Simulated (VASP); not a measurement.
# SrTiO3 (Pm-3m) in VASP: single point with PBEsol

Aim: the single point of SrTiO3 with PBEsol.

Everything below comes from runs of VASP 6.6.1. Logs are shortened: lines on timing, memory, paths and dates and some standing lists are left out, and cuts for length are marked.

## (1) The cell of the first run

The structure is cubic, space group Pm-3m (No. 221). Conventional cell: a = 3.891 Å, b = 3.891 Å, c = 3.891 Å, α = 90.00°, β = 90.00°, γ = 90.00°. Sr (site symmetry m-3m) has 12 O at 2.75 Å and 8 Ti at 3.37 Å within 3.6 Å. Ti (site symmetry m-3m) has 6 O at 1.95 Å within 2.6 Å. Within 2.6 Å of O (site symmetry 4/mmm) lie 2 Ti at 1.95 Å.

## (2) Single point, PBEsol

INCAR reads:

```
PREC = Accurate ; ENCUT = 600
EDIFF = 1E-6 ; ISMEAR = 0
SIGMA = 0.02 ; LREAL = False
LASPH = True ; NELM = 120
ALGO = Normal ; ISIF = 2
LWAVE = False ; LCHARG = False
GGA = PS ; NBANDS = 28
GGA_COMPAT = False
```

KPOINTS reads:

```
Automatic mesh
0
Gamma
  8 8 8
```

POSCAR reads:

```
SrTiO3
1.0
    3.8914158856      0.0000000000      0.0000000000
    0.0000000000      3.8914158856      0.0000000000
    0.0000000000      0.0000000000      3.8914158856
Sr Ti O
1 1 3
Direct
    0.0000000000      0.0000000000      0.0000000000
    0.5000000000      0.5000000000      0.5000000000
    0.5000000000      0.5000000000      0.0000000000
    0.0000000000      0.5000000000      0.5000000000
    0.5000000000      0.0000000000      0.5000000000
```

Potentials or basis: VASP PAW PBE potentials, release 64 (Sr_sv, Ti_sv, O).

Launch:

```bash
> cat potpaw_PBE.64/Sr_sv/POTCAR potpaw_PBE.64/Ti_sv/POTCAR potpaw_PBE.64/O/POTCAR > POTCAR
> mpirun -np 1 vasp_std > vasp.out
```

OUTCAR:

```text
PREC = Accurate
   ENCUT = 600
   EDIFF = 1E-6
   ISMEAR = 0
   LREAL = False
   LASPH = True
   NELM = 120
   ISIF = 2
   GGA = PS

 ion  position               nearest neighbor table
   1  0.000  0.000  0.000-   3 2.75   4 2.75   5 2.75   4 2.75   5 2.75   3 2.75   4 2.75   4 2.75
                             3 2.75   5 2.75   5 2.75   3 2.75   2 3.37   2 3.37   2 3.37   2 3.37
   2  0.500  0.500  0.500-   3 1.95   4 1.95   5 1.95   3 1.95   5 1.95   4 1.95   1 3.37   1 3.37
                             1 3.37   1 3.37   1 3.37   1 3.37   1 3.37   1 3.37
   3  0.500  0.500  0.000-   2 1.95   2 1.95   1 2.75   1 2.75   1 2.75   1 2.75
   4  0.000  0.500  0.500-   2 1.95   2 1.95   1 2.75   1 2.75   1 2.75   1 2.75
   5  0.500  0.000  0.500-   2 1.95   2 1.95   1 2.75   1 2.75   1 2.75   1 2.75

  LATTYP: Found a simple cubic cell.
 ALAT       =     3.8914158856

  Lattice vectors:

 A1 = (   3.8914158856,   0.0000000000,   0.0000000000)
 A2 = (   0.0000000000,   3.8914158856,   0.0000000000)
 A3 = (   0.0000000000,   0.0000000000,   3.8914158856)

Analysis of symmetry for initial positions (statically):
=====================================================================
 Subroutine PRICEL returns:
 Original cell was already a primitive cell.

 Routine SETGRP: Setting up the symmetry group for a
 simple cubic supercell.

 Subroutine GETGRP returns: Found 48 space group operations
 (whereof 48 operations were pure point group operations)
 out of a pool of 48 trial point group operations.

The static configuration has the point symmetry O_h .

Analysis of symmetry for dynamics (positions and initial velocities):
=====================================================================
 Subroutine PRICEL returns:
 Original cell was already a primitive cell.

 Routine SETGRP: Setting up the symmetry group for a
 simple cubic supercell.

 Subroutine GETGRP returns: Found 48 space group operations
 (whereof 48 operations were pure point group operations)
 out of a pool of 48 trial point group operations.

The dynamic configuration has the point symmetry O_h .

 Subroutine INISYM returns: Found 48 space group operations
 (whereof 48 operations are pure point group operations),
 and found     1 'primitive' translations

----------------------------------------------------------------------------------------

                                     Primitive cell

  volume of cell :      58.9282

  direct lattice vectors                    reciprocal lattice vectors
     3.891415886  0.000000000  0.000000000     0.256975874  0.000000000  0.000000000
     0.000000000  3.891415886  0.000000000     0.000000000  0.256975874  0.000000000
     0.000000000  0.000000000  3.891415886     0.000000000  0.000000000  0.256975874

  length of vectors
     3.891415886  3.891415886  3.891415886     0.256975874  0.256975874  0.256975874

  position of ions in fractional coordinates (direct lattice)
     0.000000000  0.000000000  0.000000000
     0.500000000  0.500000000  0.500000000
     0.500000000  0.500000000  0.000000000
     0.000000000  0.500000000  0.500000000
     0.500000000  0.000000000  0.500000000

  ion indices of the primitive-cell ions
   primitive index   ion index
                 1           1
                 2           2
                 3           3
                 4           4
                 5           5

----------------------------------------------------------------------------------------

 KPOINTS: Automatic mesh

Automatic generation of k-mesh.
 Grid dimensions read from file:
 generate k-points for:    8    8    8

 Generating k-lattice:

  Cartesian coordinates                     Fractional coordinates (reciprocal lattice)
     0.032121984  0.000000000  0.000000000     0.125000000  0.000000000  0.000000000
     0.000000000  0.032121984  0.000000000     0.000000000  0.125000000  0.000000000
     0.000000000  0.000000000  0.032121984     0.000000000  0.000000000  0.125000000

  Length of vectors
     0.032121984  0.032121984  0.032121984

  Shift w.r.t. Gamma in fractional coordinates (k-lattice)
     0.000000000  0.000000000  0.000000000

 Subroutine IBZKPT returns following result:
 ===========================================

 Found     35 irreducible k-points:

 Following reciprocal coordinates:
            Coordinates               Weight
  0.000000  0.000000  0.000000      1.000000
  0.125000  0.000000  0.000000      6.000000
  0.250000  0.000000  0.000000      6.000000
  0.375000  0.000000  0.000000      6.000000
  0.500000  0.000000  0.000000      3.000000
  0.125000  0.125000  0.000000     12.000000
[... 16 lines left out ...]
  0.375000  0.375000  0.125000     24.000000
  0.500000  0.375000  0.125000     24.000000
 [... further k-points ...]
   k-points           NKPTS =     35   k-points in BZ     NKDIM =     35   number of bands    NBANDS=     28
   number of dos      NEDOS =    301   number of ions     NIONS =      5
   total plane-waves  NPLWV =  32768
   dimension x,y,z NGX =    32 NGY =   32 NGZ =   32
   dimension x,y,z NGXF=    64 NGYF=   64 NGZF=   64
   ions per type =               1   1   3
   NGX,Y,Z   is equivalent  to a cutoff of  13.67, 13.67, 13.67 a.u.
   NGXF,Y,Z  is equivalent  to a cutoff of  27.34, 27.34, 27.34 a.u.
 SYSTEM =  unknown system
   PREC   = accura    normal or accurate (medium, high low for compatibility)
   ISTART =      0    job   : 0-new  1-cont  2-samecut
   ICHARG =      2    charge: 1-file 2-atom 10-const
   ISPIN  =      1    spin polarized calculation?
   LNONCOLLINEAR =      F non collinear calculations
   LSORBIT =      F    spin-orbit coupling
   LASPH  =      T    aspherical Exc in radial PAW
   ENCUT  =  600.0 eV  44.10 Ry    6.64 a.u.   7.77  7.77  7.77*2*pi/ulx,y,z
   NELM   =    120;   NELMIN=  2; NELMDL= -5     # of ELM steps
   EDIFF  = 0.1E-05   stopping-criterion for ELM
   LREAL  =      F    real-space projection
   EDIFFG = 0.1E-04   stopping-criterion for IOM
   NSW    =      0    number of steps for IOM
   IBRION =     -1    ionic relax: 0-MD 1-quasi-New 2-CG
   NFREE  =      0    steps in history (QN), initial steepest desc. (CG)
   ISIF   =      2    stress and relaxation
   ISYM   =      2    0-nonsym 1-usesym 2-fastsym
   POTIM  = 0.5000    time-step for ionic-motion
   TEBEG  =    0.0;   TEEND  =   0.0 temperature during run
   PSTRESS=    0.0 pullay stress
   NELECT =      40.0000    total number of electrons
   NUPDOWN=      -1.0000    fix difference up-down
   EMIN   =  10.00;   EMAX   =-10.00  energy-range for DOS
   EFERMI =   0.00;   METHOD = LEGACY
   ISMEAR =     0;   SIGMA  =   0.02  broadening in eV -4-tet -1-fermi 0-gaus
   EFERMI_NEDOS =   21; number of points for ismear=-14 and -15
   IALGO  =     38    algorithm
   IMIX   =      4    mixing-type and parameters
     AMIX     =   0.40;   BMIX     =  1.00
     AMIX_MAG =   1.60;   BMIX_MAG =  1.00
  volume/ion in A,a.u.               =      11.79        79.53
  Fermi-wavevector in a.u.,A,eV,Ry     =   1.438756  2.718855 28.164320  2.070019
  Thomas-Fermi vector in A             =   2.557688
   LORBIT       =      0    0 simple, 1 ext, 2 COOP (PROOUT), +10 PAW based schemes
   GGA     = PS    functional components
   LHFCALC =     F    Hartree Fock is set to
   AEXX    =    0.0000 exact exchange contribution
   IVDW    =     0    specifies the selected vdW correction
   LEPSILON=     F    determine dielectric tensor
   LRPA    =     F    only Hartree local field effects (RPA)
 non-spin polarized calculation
 Gauss-broadening in eV      SIGMA  =   0.02
  energy-cutoff  :      600.00
  volume of cell :       58.93
 maximum number of plane-waves:      1996
 NGX is ok and might be reduce to    32
   NGX = 15   NGY = 15   NGZ = 15

 number of electron      39.9999983 magnetization

 Free energy of the ion-electron system (eV)
  ---------------------------------------------------
  ext. energy  EPLUGINS =         0.00000000
  ---------------------------------------------------
  free energy    TOTEN  =       -42.02157649 eV

  energy without entropy =      -42.02157649  energy(sigma->0) =      -42.02157649

 E-fermi :   4.2880     XC(G=0): -11.5953

 val. band max:        4.1102470913   @ k =   0.5000   0.5000   0.5000
 cond. band min:       5.9305249474   @ k =   0.0000   0.0000   0.0000
 fundamental gap:      1.8202778561
 Fermi energy:         4.2880065552

 k-point     1 :       0.0000    0.0000    0.0000
  band No.  band energies     occupation
      1     -52.0466      2.00000
      2     -28.5027      2.00000
      3     -28.4161      2.00000
      4     -28.4161      2.00000
      5     -28.4161      2.00000
      6     -13.2878      2.00000
[... 20 lines left out ...]
     27       9.3996      0.00000
     28      10.2226      0.00000

 k-point     2 :       0.1250    0.0000    0.0000
  band No.  band energies     occupation
      1     -52.0464      2.00000
      2     -28.5223      2.00000
      3     -28.4157      2.00000
      4     -28.4157      2.00000
      5     -28.4040      2.00000
      6     -13.2945      2.00000
[... 20 lines left out ...]
     27       9.6863      0.00000
     28      10.6026      0.00000

 k-point     3 :       0.2500    0.0000    0.0000
  band No.  band energies     occupation
      1     -52.0458      2.00000
      2     -28.5607      2.00000
      3     -28.4145      2.00000
      4     -28.4145      2.00000
      5     -28.3835      2.00000
      6     -13.3629      2.00000
[... 20 lines left out ...]
     27      10.3759      0.00000
     28      11.6328      0.00000

 k-point     4 :       0.3750    0.0000    0.0000
  band No.  band energies     occupation
      1     -52.0452      2.00000
      2     -28.5940      2.00000
      3     -28.4134      2.00000
      4     -28.4134      2.00000
      5     -28.3677      2.00000
      6     -13.4733      2.00000
[... 20 lines left out ...]
     27      11.1426      0.00000
     28      12.1704      0.00000

 k-point     5 :       0.5000    0.0000    0.0000
  band No.  band energies     occupation
      1     -52.0450      2.00000
      2     -28.6070      2.00000
      3     -28.4129      2.00000
      4     -28.4129      2.00000
      5     -28.3619      2.00000
      6     -13.5241      2.00000
[... 20 lines left out ...]
     27      11.4923      0.00000
     28      12.1115      0.00000

 k-point     6 :       0.1250    0.1250    0.0000
  band No.  band energies     occupation
      1     -52.0461      2.00000
      2     -28.5315      2.00000
      3     -28.4271      2.00000
      4     -28.4152      2.00000
      5     -28.3906      2.00000
      6     -13.2827      2.00000
[... 463 lines left out ...]
      5     -28.3877      2.00000
      6     -13.0966      2.00000
[... 20 lines left out ...]
     27      12.0101      0.00000
     28      12.3772      0.00000

 k-point    22 :       0.5000    0.2500    0.1250
  band No.  band energies     occupation
      1     -52.0439      2.00000
      2     -28.5585      2.00000
      3     -28.4515      2.00000
      4     -28.4228      2.00000
      5     -28.3959      2.00000
      6     -13.0994      2.00000
[... 20 lines left out ...]
     27      12.2314      0.00000
     28      12.5403      0.00000

 k-point    23 :       0.3750    0.3750    0.1250
  band No.  band energies     occupation
      1     -52.0435      2.00000
      2     -28.5269      2.00000
      3     -28.4791      2.00000
      4     -28.4241      2.00000
      5     -28.4094      2.00000
      6     -12.8666      2.00000
[... 20 lines left out ...]
     27      12.3090      0.00000
     28      12.7638      0.00000

 k-point    24 :       0.5000    0.3750    0.1250
  band No.  band energies     occupation
      1     -52.0433      2.00000
      2     -28.5198      2.00000
      3     -28.4787      2.00000
      4     -28.4266      2.00000
      5     -28.4217      2.00000
      6     -12.7750      2.00000
[... 20 lines left out ...]
     27      12.3616      0.00000
     28      12.8723      0.00000

 [... further k-points ...]

------------------------ aborting loop because EDIFF is reached ----------------------------------------

  FORCE on cell =-STRESS in cart. coord.  units (eV):
  Direction    XX          YY          ZZ          XY          YZ          ZX
  --------------------------------------------------------------------------------------
  -------------------------------------------------------------------------------------
  Total        0.1694133      0.1694133      0.1694133      0.0000000      0.0000000     -0.0000000
  in kB        4.6061190      4.6061190      4.6061190      0.0000000      0.0000000     -0.0000000
  external PRESSURE =       4.6061190 kB  Pullay stress =       0.0000000 kB

 VOLUME and BASIS-vectors are now :
 -----------------------------------------------------------------------------
  energy-cutoff  :      600.00
  volume of cell :       58.93
      direct lattice vectors                 reciprocal lattice vectors
     3.891415886  0.000000000  0.000000000     0.256975874  0.000000000  0.000000000
     0.000000000  3.891415886  0.000000000     0.000000000  0.256975874  0.000000000
     0.000000000  0.000000000  3.891415886     0.000000000  0.000000000  0.256975874

 POSITION                                       TOTAL-FORCE (eV/Angst)
 -----------------------------------------------------------------------------------
      0.00000      0.00000      0.00000         0.000000      0.000000      0.000000
      1.94571      1.94571      1.94571         0.000000      0.000000      0.000000
      1.94571      1.94571      0.00000         0.000000      0.000000      0.000000
      0.00000      1.94571      1.94571         0.000000      0.000000      0.000000
      1.94571      0.00000      1.94571         0.000000      0.000000      0.000000
 -----------------------------------------------------------------------------------
    total drift:                                0.000000     -0.000000     -0.000000

  FREE ENERGIE OF THE ION-ELECTRON SYSTEM (eV)
  ---------------------------------------------------
  free  energy   TOTEN  =       -42.0215764888 eV

  energy  without entropy=      -42.0215764888  energy(sigma->0) =      -42.02157649
```

It took 77 s on 1 thread of Intel Xeon 8481C, shared host; peak memory 0.22 GiB.

Results:

```yaml
Free_energy: -42.0216 eV
Pressure: 0.5 GPa
Band_gap_on_the_k_mesh: 1.82 eV (least direct gap 2.17 eV)
```

Caveat: the PAW data sets were made with another functional, which shifts forces and pressure a little.
